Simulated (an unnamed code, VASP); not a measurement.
Given: the input of a run of the unnamed code on WS2.

input.yaml

```yaml
crystal:
  lattice:
    - [3.18, 0.0, 0.0]
    - [-1.59, 2.753960784, 0.0]
    - [0.0, 0.0, 12.5]
  atoms:
    - { symbol: W, position: [0.6666666667, 0.3333333333, 0.75] }
    - { symbol: W, position: [0.3333333333, 0.6666666667, 0.25] }
    - { symbol: S, position: [0.6666666667, 0.3333333333, 0.375] }
    - { symbol: S, position: [0.3333333333, 0.6666666667, 0.875] }
    - { symbol: S, position: [0.6666666667, 0.3333333333, 0.125] }
    - { symbol: S, position: [0.3333333333, 0.6666666667, 0.625] }
hamiltonian:
  xc: pbe
  pseudopotentials: { kind: paw }
  dispersion: d3bj
kpoints:
  mp_grid: { grid: [10, 10, 3] }
scf:
  occupations: { method: fermi_dirac, width: 0.05 }
output:
  forces: true
  stress: true
  eigenvalues: true
relax:
  f_tol: 0.01
  max_steps: 40
  cell: { stress_tol: 0.05 }
```

Potentials or basis: unnamed-code PAW.

Command:

```sh
$ dft run input.yaml --threads 2 --pin off --max-ram 5632MiB --backend cpu --events-out ev --progress --plain --runs-dir out
```

Set up the same calculation for VASP 6.6.1. Potentials there: VASP PAW PBE potentials, release 64 (W_sv, S).

As run (the cutoff follows the program's own potentials):

Contents of INCAR:

```
PREC     = Accurate       # precision mode
ENCUT    = 600            # plane-wave cutoff, eV
EDIFF    = 1E-6           # SCF threshold, eV
ISMEAR   = -1             # smearing method
SIGMA    = 0.05           # smearing width, eV
LREAL    = False          # projectors in reciprocal space
LASPH    = True           # aspherical terms in the spheres
NELM     = 100            # most SCF steps
ALGO     = Normal         # electronic algorithm
ISIF     = 3              # what is computed and relaxed
LWAVE    = False          # write WAVECAR
LCHARG   = False          # write CHGCAR
GGA      = PE             # functional
IVDW     = 12             # dispersion correction
IBRION   = 2              # ionic algorithm
NSW      = 60             # ionic steps
EDIFFG   = -0.01          # ionic threshold
```

File KPOINTS:

```
regular mesh
0
Gamma
  10 10 3
```

POSCAR

```
WS2
1.0
    3.1800000000      0.0000000000      0.0000000000
   -1.5900000000      2.7539607840      0.0000000000
    0.0000000000      0.0000000000     12.5000000000
W S
2 4
Direct
    0.6666666667      0.3333333333      0.7500000000
    0.3333333333      0.6666666667      0.2500000000
    0.6666666667      0.3333333333      0.3750000000
    0.3333333333      0.6666666667      0.8750000000
    0.6666666667      0.3333333333      0.1250000000
    0.3333333333      0.6666666667      0.6250000000
```

Potentials or basis: VASP PAW PBE potentials, release 64 (W_sv, S).

Launch:

```sh
$ cat potpaw_PBE.64/W_sv/POTCAR potpaw_PBE.64/S/POTCAR > POTCAR
$ mpirun -np 1 vasp_std > vasp.out
```

Both were run:

|  | VASP | unnamed code | unnamed code less VASP |
| --- | --- | --- | --- |
| gap on the k mesh at the Fermi level, each at its own relaxed structure (eV) | 0.98 | 0.96 | -0.017 |
| relaxed volume (Å³/atom) | 17.44 | 17.43 | -0.011 |
| relaxed length of the cell vector where the two differ most in proportion (Å) | 3.155 | 3.154 | -0.0013 |

Neither program's run includes spin-orbit coupling. Noted on the unnamed code's run: odd divisions of the mesh miss points on the zone boundary, where band edges often lie, so the gap on the mesh can be too wide; the plane-wave basis is chosen anew once the cell has moved, so the energies of steps on either side of that aren't comparable.

Time and hardware:

|  | unnamed code | VASP |
| --- | --- | --- |
| wall time | 31 s | not given |
| run on | 2 threads | 1 core |
| processor | Arm Neoverse N1 | Intel Xeon 6975P-C (Granite Rapids) |
| launch command | `dft run input.yaml --threads 2 --pin off --max-ram 5632MiB --backend cpu --events-out ev --progress --plain --runs-dir out` | `mpirun -np 1 vasp_std > vasp.out` |

Each time is that of a single run on a shared host, so it is rough. The unnamed code's time covers its whole relaxation, of 6 steps. The unnamed code was a development build.
